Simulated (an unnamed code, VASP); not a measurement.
# Ca in VASP and in the unnamed code

```
Ca
1.0
     2.41648    1.39516    4.48107
    -2.41648    1.39516    4.48107
     0.00000   -2.79031    4.48107
Ca
2
Cartesian
  0.0000 0.0000 3.0589
  0.0000 0.0000 10.3844
```

Alike in both runs: task relaxation of cell and atoms; functional PBEsol; k mesh 6 × 6 × 6; occupations gaussian, width 0.1 eV; no spin polarisation.

```csv
,VASP,unnamed code
version,VASP 6.6.1,unnamed code
potentials or method,"VASP PAW PBE potentials, release 64 (Ca_sv)","scalar-relativistic, plane waves, PAW"
plane-wave cutoff (eV),600,420
valence electrons in the cell,20,20
```

```tsv
	VASP	unnamed code	unnamed code less VASP
gap on the k mesh at the Fermi level, each at its own relaxed structure (eV)	none	none	-
relaxed volume (Å³/atom)	40.43	40.42	-0.014
relaxed length of the cell vector where the two differ most in proportion (Å)	6.669	6.665	-0.0037
```

VASP's potentials were made for PBE, not for PBEsol. A gap of «none» marks a metal or a gap that the smearing closes.
